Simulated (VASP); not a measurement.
Write the native input for VASP 6.6.1 that does the following.

```yaml
Task: single point
Functional: PBE
Potentials_or_basis: VASP PAW PBE potentials, release 64 (H, Pb_d, N, O)
Cutoff: 520 eV
k_mesh: 5 × 7 × 4
Occupations: fermi-dirac, width 0.05 eV
Spin: no spin polarisation
Dipole_correction: no
Further_INCAR_settings: ALGO = Normal; EDIFF = 1e-07; NBANDS = 57
```

The structure of HPbNO4 lies in POSCAR:

```
HPbNO4
1.0
    6.3475662315      0.0000000000      0.0086021477
    0.0000000000      4.0553306217      0.0000000000
   -3.1062828913      0.0000000000      7.6159193716
H Pb N O
2 2 2 8
Direct
    0.2935600000      0.0966200000      0.5119500000
    0.7064400000      0.5966200000      0.4880500000
    0.9850400000      0.6050500000      0.2926400000
    0.0149600000      0.1050400000      0.7073600000
    0.5923000000      0.3658700000      0.7929000000
    0.4077000000      0.8658700000      0.2071000000
    0.1282400000      0.0919800000      0.4567200000
    0.4141900000      0.4619000000      0.8056400000
    0.7804200000      0.4654400000      0.8940100000
    0.5839600000      0.1626200000      0.6732500000
    0.8717600000      0.5919800000      0.5432800000
    0.5858100000      0.9619000000      0.1943600000
    0.2195800000      0.9654400000      0.1059900000
    0.4160400000      0.6626200000      0.3267500000
```

The input as run:

INCAR

```
ALGO     = Normal         # electronic algorithm
EDIFF    = 1E-7           # SCF threshold, eV
ENCUT    = 520            # plane-wave cutoff, eV
GGA      = PE             # functional
ISIF     = 2              # what is computed and relaxed
ISMEAR   = -1             # smearing method
LASPH    = True           # aspherical terms in the spheres
LCHARG   = False          # write CHGCAR
LREAL    = False          # projectors in reciprocal space
LWAVE    = False          # write WAVECAR
NBANDS   = 57             # bands
NELM     = 80             # most SCF steps
PREC     = Accurate       # precision mode
SIGMA    = 0.05           # smearing width, eV
```

KPOINTS

```
k-points
0
Gamma
  5 7 4
```

Potentials or basis: VASP PAW PBE potentials, release 64 (H, Pb_d, N, O).

Launch:

```console
$ cat potpaw_PBE.64/H/POTCAR potpaw_PBE.64/Pb_d/POTCAR potpaw_PBE.64/N/POTCAR potpaw_PBE.64/O/POTCAR > POTCAR
$ mpirun -np 1 vasp_std > vasp.out
```

Results of the run:

- Pressure: 4.9 GPa
- Largest force: 1.629 eV/Å
- Band gap on the k mesh: 3.32 eV (least direct gap 3.43 eV)

Caveat: the standard files for N, O and F lose accuracy on very short bonds; the cell stands under pressure; spin-orbit coupling is left out, which moves the levels of the heavy elements; forces of over 1 eV/Å act on the atoms, so gaps and moduli don't describe the material at rest.

Run time: 23 min on 1 thread of Intel Xeon 8481C, with other jobs on the host, peak memory 0.72 GiB.
